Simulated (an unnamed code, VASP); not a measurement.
**Na3TlCl4: VASP beside the unnamed code**

File INCAR:

```
SYSTEM = Na3TlCl4
PREC = Accurate ; ENCUT = 600
EDIFF = 1E-7 ; ISMEAR = 0
SIGMA = 0.02 ; LREAL = .FALSE.
LASPH = .TRUE. ; NELM = 80
ALGO = Normal ; ISIF = 3
LWAVE = .FALSE. ; LCHARG = .FALSE.
GGA = PE ; IBRION = 2
NSW = 100 ; EDIFFG = -0.01
```

KPOINTS

```
Automatic mesh
0
G
  6 6 6
  0 0 0
```

The input POSCAR:

```
Na3TlCl4
1.0
   -3.0253192000      3.0253192000      5.8910480000
    3.0253192000     -3.0253192000      5.8910480000
    3.0253192000      3.0253192000     -5.8910480000
Na Tl Cl
3 1 4
Direct
    0.0000000000      0.0000000000      0.0000000000
    0.2500000000      0.7500000000      0.5000000000
    0.7500000000      0.2500000000      0.5000000000
    0.5000000000      0.5000000000      0.0000000000
    0.7688200000      0.7688200000      0.0000000000
    0.2311800000      0.2311800000      0.0000000000
    0.0000000000      0.5000000000      0.5000000000
    0.5000000000      0.0000000000      0.5000000000
```

Input for the unnamed code:

```yaml
crystal:
  lattice:
    - [-3.0253192, 3.0253192, 5.891048]
    - [3.0253192, -3.0253192, 5.891048]
    - [3.0253192, 3.0253192, -5.891048]
  atoms:
    - { symbol: Na, position: [0.0, 0.0, 0.0] }
    - { symbol: Na, position: [0.25, 0.75, 0.5] }
    - { symbol: Na, position: [0.75, 0.25, 0.5] }
    - { symbol: Tl, position: [0.5, 0.5, 0.0] }
    - { symbol: Cl, position: [0.76882, 0.76882, 0.0] }
    - { symbol: Cl, position: [0.23118, 0.23118, 0.0] }
    - { symbol: Cl, position: [0.0, 0.5, 0.5] }
    - { symbol: Cl, position: [0.5, 0.0, 0.5] }
basis:
  ecutwfc: 420
kpoints:
  mp_grid: { grid: [6, 6, 6] }
hamiltonian:
  xc: pbe
scf:
  occupations: { method: gaussian, width: 0.02 }
output:
  forces: true
  stress: true
  eigenvalues: true
  write_density: true
  write_potential: true
  elf: true
  volumetric_format: npy
relax:
  adjacent_minimum: "off"
  f_tol: 0.01
  max_steps: 80
  cell: { stress_tol: 0.05 }
```

Alike in both runs: task relaxation of cell and atoms; functional PBE; k mesh 6 × 6 × 6; occupations gaussian, width 0.02 eV; no spin polarisation.

```csv
,VASP,unnamed code
version,VASP 6.6.1,unnamed code
potentials or method,"VASP PAW PBE potentials, release 64 (Na_pv, Tl_d, Cl)","scalar-relativistic, plane waves, PAW"
plane-wave cutoff (eV),600,420
valence electrons in the cell,62,68
```

|  | VASP | unnamed code | unnamed code less VASP |
| --- | --- | --- | --- |
| gap on the k mesh at the Fermi level, each at its own relaxed structure (eV) | 3.19 | 3.18 | -0.009 |
| relaxed volume (Å³/atom) | 26.96 | 26.96 | 0.000 |
| relaxed length of the cell vector where the two differ most in proportion (Å) | 7.281 | 7.281 | 0.0000 |

VASP's potentials hold 62 valence electrons a cell and the unnamed code's 68, so a difference there can come from the potentials and not from the codes.

Neither program's run includes spin-orbit coupling. Noted on VASP's run: the relaxation stopped at its first step, so nothing moved.

Time and hardware:

- unnamed code: 12 s of wall time on 4 threads of an Intel Xeon Platinum 8259CL (Skylake/Cascade Lake), started by `dft run input.yaml --threads 4 --pin off --max-ram 8192MiB --backend cpu --events-out ev --progress --plain --runs-dir out`.

Each time is that of a single run on a shared host, so it is rough. The unnamed code's time covers its whole relaxation, of 2 steps. The unnamed code was a development build. These times show the scale of the cost.
